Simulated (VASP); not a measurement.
# ScAl7N8 (Fmm2) in VASP: relaxation of cell and atoms with PBEsol

Aim: the relaxation of cell and atoms of ScAl7N8 with PBEsol.

Everything below comes from runs of VASP 6.6.1. Logs are shortened: lines on timing, memory, paths and dates and some standing lists are left out, and cuts for length are marked.

## (1) The cell of the first run

Symmetry: Fmm2, No. 42, orthorhombic system. The conventional cell has a = 6.711 Å, b = 8.339 Å, c = 11.655 Å, α = 90.00°, β = 90.00°, γ = 90.00°. Within 2.7 Å of Sc (site symmetry mm2) lie 5 N at 2.03 to 2.15 Å. Within 2.5 Å of Al (site symmetry m) lie 5 N at 1.88 to 2.08 Å. Within 2.5 Å of Al (site symmetry mm2) lie 5 N at 1.90 to 2.02 Å. Al (site symmetry 2) has 5 N at 1.92 to 2.09 Å within 2.6 Å. Al (site symmetry m) has 5 N at 1.93 to 2.11 Å within 2.6 Å. Within 2.6 Å of N (site symmetry m) lie 4 Al at 1.96 to 2.02 Å and 1 Sc at 2.15 Å. Within 2.6 Å of N (site symmetry 2) lie 5 Al at 1.92 to 2.08 Å. N (site symmetry m) has 4 Al at 1.88 to 2.09 Å and 1 Sc at 2.04 Å within 2.5 Å.

## (2) Relaxation of cell and atoms, PBEsol

INCAR reads:

```
ALGO     = Normal         # electronic algorithm
EDIFF    = 1E-7           # SCF threshold, eV
EDIFFG   = -0.002         # ionic threshold
ENCUT    = 600            # plane-wave cutoff, eV
GGA      = PS             # functional
GGA_COMPAT= False        
IBRION   = 2              # ionic algorithm
ISIF     = 3              # what is computed and relaxed
ISMEAR   = 0              # smearing method
LASPH    = True           # aspherical terms in the spheres
LCHARG   = False          # write CHGCAR
LREAL    = False          # projectors in reciprocal space
LWAVE    = False          # write WAVECAR
NELM     = 120            # most SCF steps
NELMIN   = 4            
NSW      = 100            # ionic steps
PREC     = Accurate       # precision mode
SIGMA    = 0.02           # smearing width, eV
```

KPOINTS reads:

```
k-points
0
Gamma
  2 2 2
```

POSCAR reads:

```
ScAl7N8
1.0
    3.3556659105      0.0000000000      4.1694620520
    3.3556659105      0.0000000000     -4.1694620520
   -3.3556659105      5.8272903345      0.0000000000
Sc Al N
1 7 8
Direct
    0.1676235397      0.1676235397      0.3352470794
    0.1687217725      0.1687217725      0.8336501209
    0.6656354519      0.6656354519      0.3312709037
    0.6649283485      0.6649283485      0.8336501209
    0.0813040205      0.5813040205      0.1626080409
    0.5813040205      0.0813040205      0.1626080409
    0.0822321644      0.5880665627      0.6702987271
    0.5880665627      0.0822321644      0.6702987271
    0.4253868500      0.9093625805      0.3347494304
    0.9093625805      0.4253868500      0.3347494304
    0.4161438111      0.9161438111      0.8322876221
    0.9161438111      0.4161438111      0.8322876221
    0.3393093769      0.3393093769      0.1564772008
    0.3421437134      0.3421437134      0.6842874268
    0.8171678240      0.8171678240      0.1564772008
    0.8345261527      0.8345261527      0.6690523054
```

Potentials or basis: VASP PAW PBE potentials, release 64 (Sc_sv, Al, N).

Command:

```bash
$ cat potpaw_PBE.64/Sc_sv/POTCAR potpaw_PBE.64/Al/POTCAR potpaw_PBE.64/N/POTCAR > POTCAR
$ mpirun -np 1 vasp_std > vasp.out
```

OUTCAR:

```text
EDIFF = 1E-7
   EDIFFG = -0.002
   ENCUT = 600
   GGA = PS
   IBRION = 2
   ISIF = 3
   ISMEAR = 0
   LASPH = True
   LREAL = False
   NELM = 120
   NELMIN = 4
   NSW = 100
   PREC = Accurate

 ion  position               nearest neighbor table
   1  0.168  0.168  0.335-  14 2.03  15 2.04  13 2.04  10 2.15   9 2.15   5 2.86   6 2.86   6 2.86
                             5 2.86   8 2.87   7 2.87   2 3.35   4 3.35   3 3.36   3 3.36   4 3.38
   2  0.169  0.169  0.834-  14 1.88  13 1.88  16 1.94  12 2.08  11 2.08   7 2.83   8 2.83   6 2.83
                             5 2.83   8 2.85   7 2.85   4 3.33   3 3.34   1 3.35   1 3.38
   3  0.666  0.666  0.331-  15 1.90  13 1.90  16 1.97  10 2.02   9 2.02   6 2.85   5 2.85   6 2.85
                             5 2.85   8 2.85   7 2.85   4 3.34   2 3.34   1 3.36   1 3.36
   4  0.665  0.665  0.834-  14 1.88  15 1.88  16 1.94  12 2.08  11 2.08   8 2.83   7 2.83   6 2.83
                             5 2.83   8 2.85   7 2.85   2 3.33   3 3.34   1 3.35   1 3.38
   5  0.081  0.581  0.163-  12 1.92  10 1.96   9 1.96  13 2.09  15 2.09   4 2.83   2 2.83   3 2.85
                             3 2.85   1 2.86   1 2.86   7 3.32   8 3.32   6 3.36   6 3.36
   6  0.581  0.081  0.163-  11 1.92  10 1.96   9 1.96  13 2.09  15 2.09   4 2.83   2 2.83   3 2.85
                             3 2.85   1 2.86   1 2.86   8 3.32   7 3.32   5 3.36   5 3.36
   7  0.082  0.588  0.670-  12 1.93  11 1.93  10 1.96  16 2.06  14 2.11   4 2.83   2 2.83   2 2.85
                             4 2.85   3 2.85   1 2.87   5 3.32   6 3.32   8 3.36   8 3.36
   8  0.588  0.082  0.670-  11 1.93  12 1.93   9 1.96  16 2.06  14 2.11   4 2.83   2 2.83   2 2.85
                             4 2.85   3 2.85   1 2.87   6 3.32   5 3.32   7 3.36   7 3.36
   9  0.425  0.909  0.335-   8 1.96   6 1.96   5 1.96   3 2.02   1 2.15
  10  0.909  0.425  0.335-   7 1.96   6 1.96   5 1.96   3 2.02   1 2.15
  11  0.416  0.916  0.832-   6 1.92   8 1.93   7 1.93   4 2.08   2 2.08
  12  0.916  0.416  0.832-   5 1.92   7 1.93   8 1.93   4 2.08   2 2.08
  13  0.339  0.339  0.156-   2 1.88   3 1.90   1 2.04   5 2.09   6 2.09
  14  0.342  0.342  0.684-   2 1.88   4 1.88   1 2.03   7 2.11   8 2.11
  15  0.817  0.817  0.156-   4 1.88   3 1.90   1 2.04   5 2.09   6 2.09
  16  0.835  0.835  0.669-   4 1.94   2 1.94   3 1.97   7 2.06   8 2.06

  LATTYP: Found a face centered orthorhombic cell.
 ALAT       =     6.7113318210
 B/A-ratio  =     1.2425140533
 C/A-ratio  =     1.7365525919

  Lattice vectors:

 A1 = (   0.0000000000,   5.8272903345,  -4.1694620520)
 A2 = (   3.3556659105,   5.8272903345,   0.0000000000)
 A3 = (   3.3556659105,   0.0000000000,  -4.1694620520)

Analysis of symmetry for initial positions (statically):
=====================================================================
 Subroutine PRICEL returns:
 Original cell was already a primitive cell.

 Routine SETGRP: Setting up the symmetry group for a
 face centered orthorhombic supercell.

 Subroutine GETGRP returns: Found  4 space group operations
 (whereof  4 operations were pure point group operations)
 out of a pool of  8 trial point group operations.

The static configuration has the point symmetry C_2v.

Analysis of symmetry for dynamics (positions and initial velocities):
=====================================================================
 Subroutine PRICEL returns:
 Original cell was already a primitive cell.

 Routine SETGRP: Setting up the symmetry group for a
 face centered orthorhombic supercell.

 Subroutine GETGRP returns: Found  4 space group operations
 (whereof  4 operations were pure point group operations)
 out of a pool of  8 trial point group operations.

The dynamic configuration has the point symmetry C_2v.

 Subroutine INISYM returns: Found  4 space group operations
 (whereof  4 operations are pure point group operations),
 and found     1 'primitive' translations

----------------------------------------------------------------------------------------

                                     Primitive cell

  volume of cell :     163.0630

  direct lattice vectors                    reciprocal lattice vectors
     3.355665910  0.000000000  4.169462052     0.149001722  0.085803173  0.119919547
     3.355665910  0.000000000 -4.169462052     0.149001722  0.085803173 -0.119919547
    -3.355665910  5.827290334  0.000000000     0.000000000  0.171606346  0.000000000

  length of vectors
     5.352093750  5.352093750  6.724418662     0.209629186  0.209629186  0.171606346

  position of ions in fractional coordinates (direct lattice)
     0.167623540  0.167623540  0.335247079
     0.168721772  0.168721772  0.833650121
     0.665635452  0.665635452  0.331270904
     0.664928348  0.664928348  0.833650121
     0.081304020  0.581304020  0.162608041
     0.581304020  0.081304020  0.162608041
[... 8 lines left out ...]
     0.817167824  0.817167824  0.156477201
     0.834526153  0.834526153  0.669052305

  ion indices of the primitive-cell ions
   primitive index   ion index
                 1           1
                 2           2
                 3           3
                 4           4
                 5           5
                 6           6
[... 8 lines left out ...]
                15          15
                16          16

----------------------------------------------------------------------------------------

 KPOINTS: k-points

Automatic generation of k-mesh.
 Grid dimensions read from file:
 generate k-points for:    2    2    2

 Generating k-lattice:

  Cartesian coordinates                     Fractional coordinates (reciprocal lattice)
     0.074500861  0.042901586  0.059959773     0.500000000 -0.000000000  0.000000000
     0.074500861  0.042901586 -0.059959773    -0.000000000  0.500000000  0.000000000
     0.000000000  0.085803173  0.000000000     0.000000000  0.000000000  0.500000000

  Length of vectors
     0.104814593  0.104814593  0.085803173

  Shift w.r.t. Gamma in fractional coordinates (k-lattice)
     0.000000000  0.000000000  0.000000000

 Subroutine IBZKPT returns following result:
 ===========================================

 Found      5 irreducible k-points:

 Following reciprocal coordinates:
            Coordinates               Weight
  0.000000  0.000000  0.000000      1.000000
  0.500000  0.000000 -0.000000      4.000000
  0.500000  0.500000 -0.000000      1.000000
  0.000000  0.000000  0.500000      1.000000
  0.500000  0.500000  0.500000      1.000000
   k-points           NKPTS =      5   k-points in BZ     NKDIM =      5   number of bands    NBANDS=     45
   number of dos      NEDOS =    301   number of ions     NIONS =     16
   total plane-waves  NPLWV = 124416
   dimension x,y,z NGX =    48 NGY =   48 NGZ =   54
   dimension x,y,z NGXF=    96 NGYF=   96 NGZF=  108
   ions per type =               1   7   8
   NGX,Y,Z   is equivalent  to a cutoff of  14.91, 14.91, 13.35 a.u.
   NGXF,Y,Z  is equivalent  to a cutoff of  29.82, 29.82, 26.70 a.u.
 SYSTEM =  unknown system
   PREC   = accura    normal or accurate (medium, high low for compatibility)
   ISTART =      0    job   : 0-new  1-cont  2-samecut
   ICHARG =      2    charge: 1-file 2-atom 10-const
   ISPIN  =      1    spin polarized calculation?
   LNONCOLLINEAR =      F non collinear calculations
   LSORBIT =      F    spin-orbit coupling
   LASPH  =      T    aspherical Exc in radial PAW
   ENCUT  =  600.0 eV  44.10 Ry    6.64 a.u.  10.69 10.69 13.43*2*pi/ulx,y,z
   NELM   =    120;   NELMIN=  4; NELMDL= -5     # of ELM steps
   EDIFF  = 0.1E-06   stopping-criterion for ELM
   LREAL  =      F    real-space projection
   EDIFFG = -.2E-02   stopping-criterion for IOM
   NSW    =    100    number of steps for IOM
   IBRION =      2    ionic relax: 0-MD 1-quasi-New 2-CG
   NFREE  =      1    steps in history (QN), initial steepest desc. (CG)
   ISIF   =      3    stress and relaxation
   ISYM   =      2    0-nonsym 1-usesym 2-fastsym
   POTIM  = 0.5000    time-step for ionic-motion
   TEBEG  =    0.0;   TEEND  =   0.0 temperature during run
   PSTRESS=    0.0 pullay stress
   NELECT =      72.0000    total number of electrons
   NUPDOWN=      -1.0000    fix difference up-down
   EMIN   =  10.00;   EMAX   =-10.00  energy-range for DOS
   EFERMI =   0.00;   METHOD = LEGACY
   ISMEAR =     0;   SIGMA  =   0.02  broadening in eV -4-tet -1-fermi 0-gaus
   EFERMI_NEDOS =   21; number of points for ismear=-14 and -15
   IALGO  =     38    algorithm
   IMIX   =      4    mixing-type and parameters
     AMIX     =   0.40;   BMIX     =  1.00
     AMIX_MAG =   1.60;   BMIX_MAG =  1.00
  volume/ion in A,a.u.               =      10.19        68.78
  Fermi-wavevector in a.u.,A,eV,Ry     =   1.246619  2.355769 21.144267  1.554060
  Thomas-Fermi vector in A             =   2.380789
   LORBIT       =      0    0 simple, 1 ext, 2 COOP (PROOUT), +10 PAW based schemes
   GGA     = PS    functional components
   LHFCALC =     F    Hartree Fock is set to
   AEXX    =    0.0000 exact exchange contribution
   IVDW    =     0    specifies the selected vdW correction
   LEPSILON=     F    determine dielectric tensor
   LRPA    =     F    only Hartree local field effects (RPA)
 conjugate gradient relaxation of ions
 non-spin polarized calculation
 Gauss-broadening in eV      SIGMA  =   0.02
  energy-cutoff  :      600.00
  volume of cell :      163.06
 maximum number of plane-waves:      5511
 NGX is ok and might be reduce to    48

--------------------------------------- Ionic step        1  -------------------------------------------

 number of electron      72.0000002 magnetization

 Free energy of the ion-electron system (eV)
  ---------------------------------------------------
  ext. energy  EPLUGINS =         0.00000000
  ---------------------------------------------------
  free energy    TOTEN  =      -126.74626957 eV

  energy without entropy =     -126.74626957  energy(sigma->0) =     -126.74626957

------------------------ aborting loop because EDIFF is reached ----------------------------------------

  FORCE on cell =-STRESS in cart. coord.  units (eV):
  Direction    XX          YY          ZZ          XY          YZ          ZX
  --------------------------------------------------------------------------------------
  -------------------------------------------------------------------------------------
  Total       -0.0565958      0.2201257     -0.4594750      0.0000000      0.0000000      0.0000000
  in kB       -0.5560823      2.1628475     -4.5145775      0.0000000      0.0000000      0.0000000
  external PRESSURE =      -0.9692707 kB  Pullay stress =       0.0000000 kB
[... 131 lines left out ...]
  FREE ENERGIE OF THE ION-ELECTRON SYSTEM (eV)
  ---------------------------------------------------
  free  energy   TOTEN  =      -126.7470680648 eV

  energy  without entropy=     -126.7470680648  energy(sigma->0) =     -126.74706806

[... ionic steps 4 to 9 ...]

--------------------------------------- Ionic step       10  -------------------------------------------

 number of electron      72.0000002 magnetization

------------------------ aborting loop because EDIFF is reached ----------------------------------------
[... 95 lines left out ...]
--------------------------------------- Ionic step       12  -------------------------------------------

 number of electron      72.0000002 magnetization

 Free energy of the ion-electron system (eV)
  ---------------------------------------------------
  ext. energy  EPLUGINS =         0.00000000
  ---------------------------------------------------
  free energy    TOTEN  =      -126.74726688 eV

  energy without entropy =     -126.74726688  energy(sigma->0) =     -126.74726688

 E-fermi :   7.6030     XC(G=0): -11.3961

 val. band max:        7.3912187130   @ k =   0.0000   0.0000   0.0000
 cond. band min:      10.3996553190   @ k =   0.0000   0.0000   0.0000
 fundamental gap:      3.0084366060
 Fermi energy:         7.6029578789

 k-point     1 :       0.0000    0.0000    0.0000
  band No.  band energies     occupation
      1     -40.0280      2.00000
      2     -19.0039      2.00000
      3     -18.9922      2.00000
      4     -18.9868      2.00000
      5      -9.0267      2.00000
      6      -7.2397      2.00000
[... 272 lines left out ...]
  FREE ENERGIE OF THE ION-ELECTRON SYSTEM (eV)
  ---------------------------------------------------
  free  energy   TOTEN  =      -126.7472668841 eV

  energy  without entropy=     -126.7472668841  energy(sigma->0) =     -126.74726688

 reached required accuracy - stopping structural energy minimisation
```

Wall time 8.8 min (1 thread of Intel Xeon (Emerald Rapids), shared host); peak memory 0.38 GiB.

What came out:

| Quantity | Value |
| --- | --- |
| Free energy | -126.7473 eV |
| Relaxed volume | 10.18 Å³/atom |
| Relaxed cell | a = 5.345 Å, b = 5.345 Å, c = 6.731 Å, α = 108.23°, β = 108.23°, γ = 102.24° |
| Space group after relaxing (to 0.1 Å) | Fmm2 (No. 42) |
| Energy gained by relaxing | 0.1 meV/atom |
| Ionic steps | 12 |
| Pressure after relaxing | 0.0 GPa |
| Band gap on the k mesh | 3.01 eV |

Step by step:
```
step  energy change (eV)  largest force (eV/Å)  pressure (GPa)  volume (Å³)
   1              0.0000                0.0716           -0.10       163.06
   2             -0.0008                0.0352            0.06       162.92
   3             -0.0008                0.0294            0.04       162.93
   4             -0.0010                0.0138           -0.02       162.97
   5             -0.0010                0.0133           -0.02       162.97
   6             -0.0010                0.0097            0.01       162.95
   7             -0.0010                0.0055            0.00       162.95
   8             -0.0010                0.0020            0.00       162.95
   9             -0.0010                0.0031            0.01       162.95
  10             -0.0010                0.0020           -0.01       162.96
  11             -0.0010                0.0022            0.00       162.96
  12             -0.0010                0.0007            0.00       162.96
```

Final structure:
```xyz
16
Lattice="3.3553 0.0000 4.1612 3.3553 0.0000 -4.1612 -3.3553 5.8356 0.0000" Properties=species:S:1:pos:R:3 pbc="T T T"
Sc    0.0000    1.9572    0.0000
Al   -1.6653    4.8661    0.0000
Al    3.3553    1.9341    0.0000
Al    1.6653    4.8661    0.0000
Al    1.6777    0.9479   -2.0806
Al    1.6777    0.9479    2.0806
Al    0.0000    3.9108   -2.1050
Al    0.0000    3.9108    2.1050
N     3.3553    1.9530   -2.0102
N     3.3553    1.9530    2.0102
N     1.6777    4.8573   -2.0806
N     1.6777    4.8573    2.0806
N     1.7535    0.9126    0.0000
N     0.0000    3.9936    0.0000
N     4.9572    0.9126    0.0000
N     3.3553    3.9046    0.0000
```

Levels at points of the mesh, in eV from the valence-band top:
```tsv
k point	band 34	band 35	band 36	band 37	band 38	band 39
(0.00, 0.00, 0.00)	-1.52	-1.07	0.00	3.01	3.44	3.77
(0.50, 0.00, 0.00)	-1.10	-1.00	-0.89	3.55	3.87	4.09
(0.50, 0.50, 0.00)	-1.64	-1.33	-1.08	3.32	3.71	3.77
(0.00, 0.00, 0.50)	-1.00	-0.96	-0.88	3.85	4.04	4.35
(0.50, 0.50, 0.50)	-1.77	-1.52	-1.45	3.38	3.65	3.66
```

Caveat: the k points lie up to 0.66 Å⁻¹ apart in the final cell; the PAW data sets were made with another functional, which shifts forces and pressure a little. A k mesh can miss the band edges.
